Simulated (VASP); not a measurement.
SnTe: single point with r2SCAN

Crystal: SnTe.

```
Sn Te
1.0
     6.36849    0.00000    0.00000
     0.00000    6.36849    0.00000
     0.00000    0.00000    6.36849
Sn Te
4 4
Direct
  0.00000 0.00000 0.00000
  0.00000 0.50000 0.50000
  0.50000 0.00000 0.50000
  0.50000 0.50000 0.00000
  0.50000 0.50000 0.50000
  0.00000 0.00000 0.50000
  0.00000 0.50000 0.00000
  0.50000 0.00000 0.00000
```

```json
{
  "Program": "VASP 6.6.1",
  "Task": "single point",
  "Functional": "r2SCAN",
  "Potentials or basis": "VASP PAW PBE potentials, release 64 (Sn_d, Te)",
  "Cutoff": "550 eV",
  "k mesh": "4 × 4 × 4",
  "Occupations": "methfessel-paxton, width 0.01 eV",
  "Spin": "no spin polarisation",
  "Dipole correction": "no",
  "Further INCAR settings": "ALGO = Normal; EDIFF = 1e-06; NBANDS = 50"
}
```

The pressure is 0.0 GPa. The band gap on the k mesh is 0.13 eV.

Levels at points of the mesh, in eV from the valence-band top:
| k point | band 38 | band 39 | band 40 | band 41 | band 42 | band 43 |
| --- | --- | --- | --- | --- | --- | --- |
| (0.00, 0.00, 0.00) | -2.40 | -2.40 | -2.40 | 2.44 | 2.44 | 2.44 |
| (0.50, 0.00, 0.00) | -2.18 | -1.03 | -1.03 | 0.84 | 0.84 | 1.99 |
| (0.50, 0.50, 0.00) | -1.10 | -1.10 | -1.10 | 0.84 | 0.84 | 0.84 |
| (0.50, 0.50, 0.50) | 0.00 | 0.00 | 0.00 | 0.13 | 0.13 | 0.13 |

Run time: 15 min on 1 thread of Oxide Virtual Turin-like Processor, with other jobs on the host, peak memory 0.4 GiB.

Caveat: semilocal functionals underestimate gaps, and a narrow one can read as zero; the PAW data sets were made with another functional, which shifts forces and pressure a little; spin-orbit coupling is left out, which moves the levels of the heavy elements. A k mesh can miss the band edges.
